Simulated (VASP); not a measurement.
# Mn3Sn (P6_3/mmc) in VASP: a series of runs, part 2 of 2

VASP 6.6.1. The steps go on from the part before.

### 3 Relaxation of shape and atoms at fixed volume, PBE, collinear spin (14.61 Å³/atom)

This run uses another cell than the first one, of 14.61 Å³/atom.

Input file INCAR:

```
SYSTEM = Mn3Sn
PREC = Accurate
ENCUT = 600
EDIFF = 1E-6
ISMEAR = 0
SIGMA = 0.1
LREAL = .FALSE.
LASPH = .TRUE.
NELM = 150
ALGO = Normal
ISIF = 4
LWAVE = .FALSE.
LCHARG = .FALSE.
ISPIN = 2
MAGMOM = 3.24 3.24 3.24 3.24 3.24 3.24 -0.14 -0.14
LORBIT = 11
LMAXMIX = 4
GGA = PE
IBRION = 2
NSW = 50
EDIFFG = -0.01
KPAR = 4
```

Input file KPOINTS:

```
regular mesh
0
G
  6 6 8
  0 0 0
```

Input file POSCAR:

```
Mn3Sn
1.0
    5.5233709246      0.0000000000      0.0000000000
   -2.7616854623      4.7833795352      0.0000000000
    0.0000000000      0.0000000000      4.4228085759
Mn Sn
6 2
Direct
    0.8394106485      0.6788212970      0.2500000000
    0.1605893515      0.8394106485      0.7500000000
    0.3211787030      0.1605893515      0.2500000000
    0.1605893515      0.3211787030      0.7500000000
    0.8394106485      0.1605893515      0.2500000000
    0.6788212970      0.8394106485      0.7500000000
    0.3333333333      0.6666666667      0.2500000000
    0.6666666667      0.3333333333      0.7500000000
```

Potentials or basis: VASP PAW PBE potentials, release 64 (Mn_pv, Sn_d).

On the command line:

```console
cat potpaw_PBE.64/Mn_pv/POTCAR potpaw_PBE.64/Sn_d/POTCAR > POTCAR
mpirun -np 4 vasp_std > vasp.out
```

OUTCAR:

```text
SYSTEM = Mn3Sn
   PREC = Accurate
   ENCUT = 600
   EDIFF = 1E-6
   ISMEAR = 0
   LREAL = .FALSE.
   LASPH = .TRUE.
   NELM = 150
   ISIF = 4
   ISPIN = 2
   LORBIT = 11
   GGA = PE
   IBRION = 2
   NSW = 50
   EDIFFG = -0.01

 ion  position               nearest neighbor table
   1  0.839  0.679  0.250-   3 2.66   5 2.66   2 2.69   6 2.69   2 2.69   6 2.69   8 2.76   8 2.76
                             7 2.76   7 2.76   5 2.86   3 2.86
   2  0.161  0.839  0.750-   4 2.66   6 2.66   3 2.69   3 2.69   1 2.69   1 2.69   7 2.76   7 2.76
                             8 2.76   8 2.76   4 2.86   6 2.86
   3  0.321  0.161  0.250-   1 2.66   5 2.66   2 2.69   2 2.69   4 2.69   4 2.69   8 2.76   8 2.76
                             7 2.76   7 2.76   1 2.86   5 2.86
   4  0.161  0.321  0.750-   2 2.66   6 2.66   5 2.69   3 2.69   3 2.69   5 2.69   7 2.76   7 2.76
                             8 2.76   8 2.76   2 2.86   6 2.86
   5  0.839  0.161  0.250-   1 2.66   3 2.66   6 2.69   6 2.69   4 2.69   4 2.69   8 2.76   8 2.76
                             7 2.76   7 2.76   1 2.86   3 2.86
   6  0.679  0.839  0.750-   4 2.66   2 2.66   5 2.69   5 2.69   1 2.69   1 2.69   7 2.76   7 2.76
                             8 2.76   8 2.76   4 2.86   2 2.86
   7  0.333  0.667  0.250-   2 2.76   2 2.76   4 2.76   4 2.76   6 2.76   6 2.76   3 2.76   1 2.76
                             5 2.76   5 2.76   3 2.76   1 2.76
   8  0.667  0.333  0.750-   5 2.76   5 2.76   1 2.76   1 2.76   3 2.76   3 2.76   6 2.76   4 2.76
                             2 2.76   2 2.76   6 2.76   4 2.76

  LATTYP: Found a hexagonal cell.
 ALAT       =     5.5233709246
 C/A-ratio  =     0.8007444433

  Lattice vectors:

 A1 = (   5.5233709246,   0.0000000000,   0.0000000000)
 A2 = (  -2.7616854623,   4.7833795352,   0.0000000000)
 A3 = (   0.0000000000,   0.0000000000,   4.4228085759)

Analysis of symmetry for initial positions (statically):
=====================================================================
 Subroutine PRICEL returns:
 Original cell was already a primitive cell.

 Routine SETGRP: Setting up the symmetry group for a
 hexagonal supercell.

 Subroutine GETGRP returns: Found 24 space group operations
 (whereof 12 operations were pure point group operations)
 out of a pool of 24 trial point group operations.

The static configuration has the point symmetry D_3d.
 The point group associated with its full space group is D_6h.

Analysis of symmetry for dynamics (positions and initial velocities):
[... 440 lines left out ...]

 number of electron     105.9999956 magnetization      11.0535159

 Free energy of the ion-electron system (eV)
  ---------------------------------------------------
  ext. energy  EPLUGINS =         0.00000000
  ---------------------------------------------------
  free energy    TOTEN  =       -60.45775036 eV

  energy without entropy =      -60.41724335  energy(sigma->0) =      -60.43749685

 E-fermi :   9.5204     XC(G=0): -12.5603

 val. band max:        9.5154202687   @ k =   0.5000   0.0000   0.5000
 cond. band min:       9.5234265805   @ k =   0.3333   0.3333   0.1250
 fundamental gap:      0.0080063118
 Fermi energy:         9.5203984700

 spin component 1

 k-point     1 :       0.0000    0.0000    0.0000
  band No.  band energies     occupation
      1     -39.1845      1.00000
      2     -39.1457      1.00000
      3     -39.1409      1.00000
      4     -39.1409      1.00000
      5     -39.1204      1.00000
      6     -39.1146      1.00000
[... 1621 lines left out ...]
     64      10.6030      0.00000
     65      11.0166      0.00000

 [... further k-points ...]

 spin component 2

 k-point     1 :       0.0000    0.0000    0.0000
  band No.  band energies     occupation
      1     -37.2154      1.00000
      2     -37.1980      1.00000
      3     -37.1280      1.00000
      4     -37.1193      1.00000
      5     -37.1193      1.00000
      6     -37.0950      1.00000
[... 1621 lines left out ...]
     64      12.0946      0.00000
     65      12.4053      0.00000

 [... further k-points ...]

 [bands above 65 left out]

------------------------ aborting loop because EDIFF is reached ----------------------------------------

  FORCE on cell =-STRESS in cart. coord.  units (eV):
  Direction    XX          YY          ZZ          XY          YZ          ZX
  --------------------------------------------------------------------------------------
  -------------------------------------------------------------------------------------
  Total       -4.8752960     -4.8752960     -4.8866027     -0.0000000      0.0000000      0.0000000
  in kB      -66.8458383    -66.8458383    -67.0008669     -0.0000000      0.0000000      0.0000000
  external PRESSURE =     -66.8975145 kB  Pullay stress =       0.0000000 kB
[... 23 lines left out ...]
  FREE ENERGIE OF THE ION-ELECTRON SYSTEM (eV)
  ---------------------------------------------------
  free  energy   TOTEN  =       -60.4577503629 eV

  energy  without entropy=      -60.4172433456  energy(sigma->0) =      -60.43749685

 reached required accuracy - stopping structural energy minimisation

 total charge

# of ion       s       p       d       tot
------------------------------------------
    1        0.330   6.271   5.123  11.724
    2        0.330   6.271   5.123  11.724
    3        0.330   6.271   5.123  11.724
    4        0.330   6.271   5.123  11.724
    5        0.330   6.271   5.123  11.724
    6        0.330   6.271   5.123  11.724
    7        1.086   1.325  10.056  12.466
    8        1.086   1.325  10.056  12.466
--------------------------------------------------
tot          4.151  40.276  50.850  95.277

 magnetization (x)

# of ion       s       p       d       tot
------------------------------------------
    1        0.000  -0.001   1.849   1.849
    2        0.000  -0.001   1.849   1.849
    3        0.000  -0.001   1.849   1.849
    4        0.000  -0.001   1.849   1.849
    5        0.000  -0.001   1.849   1.849
    6        0.000  -0.001   1.849   1.849
    7       -0.021  -0.126   0.023  -0.123
    8       -0.021  -0.126   0.023  -0.123
--------------------------------------------------
tot         -0.039  -0.256  11.141  10.846
```

It took 16 min on 4 MPI ranks of Intel Xeon Platinum 8259CL at 2.50GHz (Skylake/Cascade Lake), shared host; peak memory 0.69 GiB.

What came out:

```yaml
Free_energy: -60.4578 eV
Energy_gained_by_relaxing: 31.8 meV/atom
Ionic_steps: 7
Pressure_after_relaxing: -6.7 GPa
Net_moment: 11.05 μB per cell
Site_moments: Mn +1.85; Sn -0.12 μB
Valence_electrons_inside_the_program's_atomic_spheres: Mn 11.72; Sn 12.47
```

Step by step:
| step | energy change (eV) | largest force (eV/Å) | pressure (GPa) | volume (Å³) |
| --- | --- | --- | --- | --- |
| 1 | 0.0000 | 0.7060 | -5.56 | 116.85 |
| 2 | -0.1230 | 0.5278 | -6.77 | 116.85 |
| 3 | -0.2219 | 0.2755 | -6.16 | 116.85 |
| 4 | -0.2453 | 0.0266 | -6.90 | 116.85 |
| 5 | -0.2457 | 0.0002 | -6.87 | 116.85 |
| 6 | -0.2541 | 0.0003 | -6.68 | 116.85 |
| 7 | -0.2544 | 0.0011 | -6.69 | 116.85 |

Final structure:
```
Mn Sn
1.0
     5.55205    0.00000    0.00000
    -2.77602    4.80821    0.00000
     0.00000    0.00000    4.37724
Mn Sn
6 2
Cartesian
  2.7760 3.3731 1.0943
  -1.5332 4.0906 3.2829
  1.2429 0.7176 1.0943
  0.0000 1.4351 3.2829
  4.3092 0.7176 1.0943
  1.5331 4.0906 3.2829
  0.0000 3.2055 1.0943
  2.7760 1.6027 3.2829
```

Levels at points of the mesh, in eV from the Fermi level:
Spin up:
```csv
k point,band 56,band 57,band 58,band 59,band 60,band 61
"(0.00, 0.00, 0.00)",-0.44,-0.44,-0.09,0.13,0.44,0.66
"(0.50, 0.00, 0.00)",-0.50,-0.47,-0.33,-0.30,0.46,0.77
"(0.00, 0.00, 0.50)",-0.34,-0.34,-0.34,-0.05,-0.05,0.56
"(0.50, 0.00, 0.50)",-0.48,-0.34,-0.34,0.00,0.00,0.60
```
Spin down:
```tsv
k point	band 45	band 46	band 47	band 48	band 49	band 50	band 51	band 52
(0.00, 0.00, 0.00)	-0.32	-0.10	-0.10	-0.06	-0.06	1.36	1.36	1.51
(0.50, 0.00, 0.00)	-0.04	0.04	0.13	0.14	0.34	0.56	0.63	0.85
(0.00, 0.00, 0.50)	-0.82	-0.82	-0.78	-0.78	0.79	0.79	1.28	1.28
(0.50, 0.00, 0.50)	-0.52	-0.52	-0.46	-0.46	0.72	0.72	1.18	1.18
```

Caveat: spin-orbit coupling is left out, which moves the levels of the heavy elements.
